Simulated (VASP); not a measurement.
# Ga2AsP (R3m) in VASP: single point with r2SCAN

Aim: the single point of Ga2AsP with r2SCAN.

All numbers are computed with VASP 6.6.1; they aren't measurements. Logs are shortened: lines on timing, memory, paths and dates and some standing lists are left out, and cuts for length are marked.

## (1) The cell of the first run

Symmetry: R3m, No. 160, trigonal system. The conventional cell has a = 3.930 Å, b = 3.930 Å, c = 19.260 Å, α = 90.00°, β = 90.00°, γ = 120.00°. P (site symmetry 3m) has 4 Ga at 2.36 to 2.39 Å within 3.1 Å. As (site symmetry 3m) has 4 Ga at 2.42 to 2.45 Å within 3.2 Å. Ga (site symmetry 3m) has 3 P at 2.39 Å and 1 As at 2.45 Å within 3.2 Å. Within 3.1 Å of Ga (site symmetry 3m) lie 1 P at 2.36 Å and 3 As at 2.42 Å.

## (2) Single point, r2SCAN

POSCAR reads:

```
Ga2AsP
1.0
    1.9649260703      1.1344505957      6.4199613427
   -1.9649260703      1.1344505957      6.4199613427
    0.0000000000     -2.2689011913      6.4199613427
P As Ga
1 1 2
Direct
   -0.0000505146     -0.0000505146     -0.0000505146
    0.5001237222      0.5001237222      0.5001237222
    0.6273892173      0.6273892173      0.6273892173
    0.1225375751      0.1225375751      0.1225375751
```

INCAR.step1 reads:

```
SYSTEM = Ga2AsP
ALGO = Normal ; EDIFF = 1E-4
ENCUT = 520 ; GGA = PE
ISMEAR = -1 ; LASPH = .TRUE.
LCHARG = .FALSE. ; LREAL = .FALSE.
LWAVE = .TRUE. ; NBANDS = 26
NELM = 100 ; PREC = Accurate
SIGMA = 0.02
```

INCAR.step2 reads:

```
SYSTEM = Ga2AsP
ALGO = Normal ; EDIFF = 1E-6
ENCUT = 520 ; ISIF = 2
ISMEAR = -1 ; ISTART = 1
LASPH = .TRUE. ; LCHARG = .FALSE.
LMIXTAU = .TRUE. ; LREAL = .FALSE.
LWAVE = .FALSE. ; METAGGA = R2SCAN
NBANDS = 26 ; NELM = 100
PREC = Accurate ; SIGMA = 0.02
```

KPOINTS reads:

```
k-points
0
G
  8 8 8
  0 0 0
```

Potentials or basis: VASP PAW PBE potentials, release 64 (P, As, Ga_d).

Started as:

```console
cat potpaw_PBE.64/P/POTCAR potpaw_PBE.64/As/POTCAR potpaw_PBE.64/Ga_d/POTCAR > POTCAR
cp INCAR.step1 INCAR
mpirun -np 1 vasp_std > vasp.out
cp INCAR.step2 INCAR
mpirun -np 1 vasp_std > vasp.out
```

OUTCAR:

```text
SYSTEM = Ga2AsP
   EDIFF = 1E-6
   ENCUT = 520
   ISIF = 2
   ISMEAR = -1
   ISTART = 1
   LASPH = .TRUE.
   LREAL = .FALSE.
   METAGGA = R2SCAN
   NELM = 100
   PREC = Accurate

 ion  position               nearest neighbor table
   1  1.000  1.000  1.000-   4 2.36   3 2.39   3 2.39   3 2.39
   2  0.500  0.500  0.500-   4 2.42   4 2.42   4 2.42   3 2.45
   3  0.627  0.627  0.627-   1 2.39   1 2.39   1 2.39   2 2.45
   4  0.123  0.123  0.123-   1 2.36   2 2.42   2 2.42   2 2.42

  LATTYP: Found a trigonal (rhomboedric) cell.
 ALAT       =     6.8090980502
 COS(alpha) =     0.8334505322

  Lattice vectors:

 A1 = (   1.9649260703,   1.1344505957,   6.4199613427)
 A2 = (  -1.9649260703,   1.1344505957,   6.4199613427)
 A3 = (   0.0000000000,  -2.2689011913,   6.4199613427)

Analysis of symmetry for initial positions (statically):
=====================================================================
 Subroutine PRICEL returns:
 Original cell was already a primitive cell.

 Routine SETGRP: Setting up the symmetry group for a
 trigonal (rhombohedral) supercell.

 Subroutine GETGRP returns: Found  6 space group operations
 (whereof  6 operations were pure point group operations)
 out of a pool of 12 trial point group operations.

The static configuration has the point symmetry C_3v.

Analysis of symmetry for dynamics (positions and initial velocities):
=====================================================================
 Subroutine PRICEL returns:
 Original cell was already a primitive cell.

 Routine SETGRP: Setting up the symmetry group for a
 trigonal (rhombohedral) supercell.

 Subroutine GETGRP returns: Found  6 space group operations
 (whereof  6 operations were pure point group operations)
 out of a pool of 12 trial point group operations.

The dynamic configuration has the point symmetry C_3v.

 Subroutine INISYM returns: Found  6 space group operations
 (whereof  6 operations are pure point group operations),
 and found     1 'primitive' translations

----------------------------------------------------------------------------------------

                                     Primitive cell

  volume of cell :      85.8649

  direct lattice vectors                    reciprocal lattice vectors
     1.964926070  1.134450596  6.419961343     0.254462500  0.146913993  0.051921393
    -1.964926070  1.134450596  6.419961343    -0.254462500  0.146913993  0.051921393
     0.000000000 -2.268901191  6.419961343     0.000000000 -0.293827986  0.051921393

  length of vectors
     6.809098050  6.809098050  6.809098050     0.298380154  0.298380154  0.298380154

  position of ions in fractional coordinates (direct lattice)
     0.999949485  0.999949485  0.999949485
     0.500123722  0.500123722  0.500123722
     0.627389217  0.627389217  0.627389217
     0.122537575  0.122537575  0.122537575

  ion indices of the primitive-cell ions
   primitive index   ion index
                 1           1
                 2           2
                 3           3
                 4           4

----------------------------------------------------------------------------------------

 KPOINTS: k-points

Automatic generation of k-mesh.
 Grid dimensions read from file:
 generate k-points for:    8    8    8

 Generating k-lattice:

  Cartesian coordinates                     Fractional coordinates (reciprocal lattice)
     0.031807812  0.018364249  0.006490174     0.125000000 -0.000000000  0.000000000
    -0.031807812  0.018364249  0.006490174    -0.000000000  0.125000000  0.000000000
     0.000000000 -0.036728498  0.006490174     0.000000000  0.000000000  0.125000000

  Length of vectors
     0.037297519  0.037297519  0.037297519

  Shift w.r.t. Gamma in fractional coordinates (k-lattice)
     0.000000000  0.000000000  0.000000000

 Subroutine IBZKPT returns following result:
 ===========================================

 Found     65 irreducible k-points:

 Following reciprocal coordinates:
            Coordinates               Weight
  0.000000  0.000000  0.000000      1.000000
  0.125000  0.000000 -0.000000      6.000000
  0.250000  0.000000 -0.000000      6.000000
  0.375000 -0.000000  0.000000      6.000000
  0.500000  0.000000 -0.000000      3.000000
  0.125000  0.125000 -0.000000      6.000000
[... 16 lines left out ...]
  0.250000  0.125000  0.125000      6.000000
  0.375000  0.125000  0.125000      6.000000
 [... further k-points ...]
   k-points           NKPTS =     65   k-points in BZ     NKDIM =     65   number of bands    NBANDS=     26
   number of dos      NEDOS =    301   number of ions     NIONS =      4
   total plane-waves  NPLWV = 157464
   dimension x,y,z NGX =    54 NGY =   54 NGZ =   54
   dimension x,y,z NGXF=   108 NGYF=  108 NGZF=  108
   ions per type =               1   1   2
   NGX,Y,Z   is equivalent  to a cutoff of  13.18, 13.18, 13.18 a.u.
   NGXF,Y,Z  is equivalent  to a cutoff of  26.37, 26.37, 26.37 a.u.
 SYSTEM =  Ga2AsP
   PREC   = accura    normal or accurate (medium, high low for compatibility)
   ISTART =      1    job   : 0-new  1-cont  2-samecut
   ICHARG =      0    charge: 1-file 2-atom 10-const
   ISPIN  =      1    spin polarized calculation?
   LNONCOLLINEAR =      F non collinear calculations
   LSORBIT =      F    spin-orbit coupling
   LASPH  =      T    aspherical Exc in radial PAW
   ENCUT  =  520.0 eV  38.22 Ry    6.18 a.u.  12.66 12.66 12.66*2*pi/ulx,y,z
   NELM   =    100;   NELMIN=  2; NELMDL=  0     # of ELM steps
   EDIFF  = 0.1E-05   stopping-criterion for ELM
   LREAL  =      F    real-space projection
[... 7 lines left out ...]
   TEBEG  =    0.0;   TEEND  =   0.0 temperature during run
   PSTRESS=    0.0 pullay stress
   NELECT =      36.0000    total number of electrons
   NUPDOWN=      -1.0000    fix difference up-down
   EMIN   =  10.00;   EMAX   =-10.00  energy-range for DOS
   EFERMI =   0.00;   METHOD = LEGACY
   ISMEAR =    -1;   SIGMA  =   0.02  broadening in eV -4-tet -1-fermi 0-gaus
   EFERMI_NEDOS =   21; number of points for ismear=-14 and -15
   IALGO  =     38    algorithm
   IMIX   =      4    mixing-type and parameters
     AMIX     =   0.40;   BMIX     =  1.00
     AMIX_MAG =   1.60;   BMIX_MAG =  1.00
  volume/ion in A,a.u.               =      21.47       144.86
  Fermi-wavevector in a.u.,A,eV,Ry     =   1.225285  2.315453 20.426750  1.501324
  Thomas-Fermi vector in A             =   2.360329
   LORBIT       =      0    0 simple, 1 ext, 2 COOP (PROOUT), +10 PAW based schemes
   METAGGA = R2SCAN    functional components
   LHFCALC =     F    Hartree Fock is set to
   AEXX    =    0.0000 exact exchange contribution
   IVDW    =     0    specifies the selected vdW correction
   LEPSILON=     F    determine dielectric tensor
   LRPA    =     F    only Hartree local field effects (RPA)
 non-spin polarized calculation
  energy-cutoff  :      520.00
  volume of cell :       85.86
 maximum number of plane-waves:      2346
 NGX is ok and might be reduce to    54
   NGX = 25   NGY = 25   NGZ = 25

 number of electron      36.0000000 magnetization

 Free energy of the ion-electron system (eV)
  ---------------------------------------------------
  ext. energy  EPLUGINS =         0.00000000
  ---------------------------------------------------
  free energy    TOTEN  =       -48.47901224 eV

  energy without entropy =      -48.47901224  energy(sigma->0) =      -48.47901224

 E-fermi :   4.5697     XC(G=0): -10.3852

 val. band max:        4.1130385224   @ k =   0.0000   0.0000   0.0000
 cond. band min:       5.5581561436   @ k =   0.0000   0.0000   0.0000
 fundamental gap:      1.4451176212
 Fermi energy:         4.5697358477

 k-point     1 :       0.0000    0.0000    0.0000
  band No.  band energies     occupation
      1     -11.2237      2.00000
      2     -11.1538      2.00000
      3     -11.1538      2.00000
      4     -11.0715      2.00000
      5     -11.0715      2.00000
      6     -11.0505      2.00000
[... 18 lines left out ...]
     25       9.0870      0.00000
     26      12.5492      0.00000

 k-point     2 :       0.1250    0.0000   -0.0000
  band No.  band energies     occupation
      1     -11.2242      2.00000
      2     -11.1606      2.00000
      3     -11.1487      2.00000
      4     -11.0739      2.00000
      5     -11.0701      2.00000
      6     -11.0503      2.00000
[... 18 lines left out ...]
     25       9.6539      0.00000
     26      12.8355      0.00000

 k-point     3 :       0.2500    0.0000   -0.0000
  band No.  band energies     occupation
      1     -11.2301      2.00000
      2     -11.1732      2.00000
      3     -11.1373      2.00000
      4     -11.0790      2.00000
      5     -11.0659      2.00000
      6     -11.0577      2.00000
[... 18 lines left out ...]
     25      10.9795      0.00000
     26      11.9949      0.00000

 k-point     4 :       0.3750   -0.0000    0.0000
  band No.  band energies     occupation
      1     -11.2417      2.00000
      2     -11.1817      2.00000
      3     -11.1274      2.00000
      4     -11.0842      2.00000
      5     -11.0665      2.00000
      6     -11.0602      2.00000
[... 18 lines left out ...]
     25      11.8870      0.00000
     26      11.9678      0.00000
[... 496 lines left out ...]
      1     -11.2226      2.00000
      2     -11.1536      2.00000
      3     -11.1536      2.00000
      4     -11.0712      2.00000
      5     -11.0712      2.00000
      6     -11.0529      2.00000
[... 18 lines left out ...]
     25       9.1127      0.00000
     26      12.5549      0.00000

 k-point    23 :       0.2500    0.1250    0.1250
  band No.  band energies     occupation
      1     -11.2227      2.00000
      2     -11.1609      2.00000
      3     -11.1482      2.00000
      4     -11.0743      2.00000
      5     -11.0694      2.00000
      6     -11.0530      2.00000
[... 18 lines left out ...]
     25       9.6067      0.00000
     26      12.4585      0.00000

 k-point    24 :       0.3750    0.1250    0.1250
  band No.  band energies     occupation
      1     -11.2290      2.00000
      2     -11.1744      2.00000
      3     -11.1366      2.00000
      4     -11.0800      2.00000
      5     -11.0654      2.00000
      6     -11.0581      2.00000
[... 18 lines left out ...]
     25      10.7840      0.00000
     26      11.4204      0.00000

 [... further k-points ...]

------------------------ aborting loop because EDIFF is reached ----------------------------------------

  FORCE on cell =-STRESS in cart. coord.  units (eV):
  Direction    XX          YY          ZZ          XY          YZ          ZX
  --------------------------------------------------------------------------------------
  -------------------------------------------------------------------------------------
  Total        0.0163134      0.0163134      0.0117867     -0.0000000      0.0000000     -0.0000000
  in kB        0.3043956      0.3043956      0.2199321     -0.0000000      0.0000000     -0.0000000
  external PRESSURE =       0.2762411 kB  Pullay stress =       0.0000000 kB

 VOLUME and BASIS-vectors are now :
 -----------------------------------------------------------------------------
  energy-cutoff  :      520.00
  volume of cell :       85.86
      direct lattice vectors                 reciprocal lattice vectors
     1.964926070  1.134450596  6.419961343     0.254462500  0.146913993  0.051921393
    -1.964926070  1.134450596  6.419961343    -0.254462500  0.146913993  0.051921393
     0.000000000 -2.268901191  6.419961343     0.000000000 -0.293827986  0.051921393

 POSITION                                       TOTAL-FORCE (eV/Angst)
 -----------------------------------------------------------------------------------
      0.00000      0.00000     19.25891         0.000000      0.000000      0.001307
      0.00000      0.00000      9.63232         0.000000      0.000000      0.004727
      0.00000      0.00000     12.08344         0.000000      0.000000      0.007203
      0.00000      0.00000      2.36006         0.000000     -0.000000     -0.013237
 -----------------------------------------------------------------------------------
    total drift:                                0.000000      0.000000     -0.007402

  FREE ENERGIE OF THE ION-ELECTRON SYSTEM (eV)
  ---------------------------------------------------
  free  energy   TOTEN  =       -48.4790122419 eV

  energy  without entropy=      -48.4790122419  energy(sigma->0) =      -48.47901224
```

It took 26 min on 1 thread of Intel Xeon Platinum 8259CL at 2.50GHz (Skylake/Cascade Lake), shared host; peak memory 0.53 GiB.

What came out:

| Quantity | Value |
| --- | --- |
| Free energy | -48.4790 eV |
| Pressure | 0.0 GPa |
| Largest force | 0.013 eV/Å |
| Band gap on the k mesh | 1.45 eV |

Forces on the atoms (eV/Å):
```
P    0.000  0.000  0.001
As   0.000  0.000  0.005
Ga   0.000  0.000  0.007
Ga   0.000  0.000 -0.013
```

Levels at points of the mesh, in eV from the valence-band top:
| k point | band 14 | band 15 | band 16 | band 17 | band 18 | band 19 | band 20 | band 21 | band 22 | band 23 |
| --- | --- | --- | --- | --- | --- | --- | --- | --- | --- | --- |
| (0.00, 0.00, 0.00) | -1.34 | -1.34 | -0.11 | 0.00 | 0.00 | 1.45 | 1.67 | 3.98 | 3.98 | 4.06 |
| (0.50, 0.00, 0.00) | -6.36 | -3.48 | -3.34 | -2.43 | -1.96 | 2.32 | 2.80 | 5.08 | 5.15 | 6.74 |
| (0.50, 0.50, 0.00) | -6.87 | -2.90 | -2.88 | -1.26 | -1.22 | 1.54 | 1.74 | 1.98 | 4.92 | 4.96 |
| (0.50, 0.50, 0.50) | -4.03 | -1.09 | -1.09 | -0.47 | -0.47 | 1.84 | 2.33 | 4.68 | 4.68 | 5.17 |

Caveat: the PAW data sets were made with another functional, which shifts forces and pressure a little.
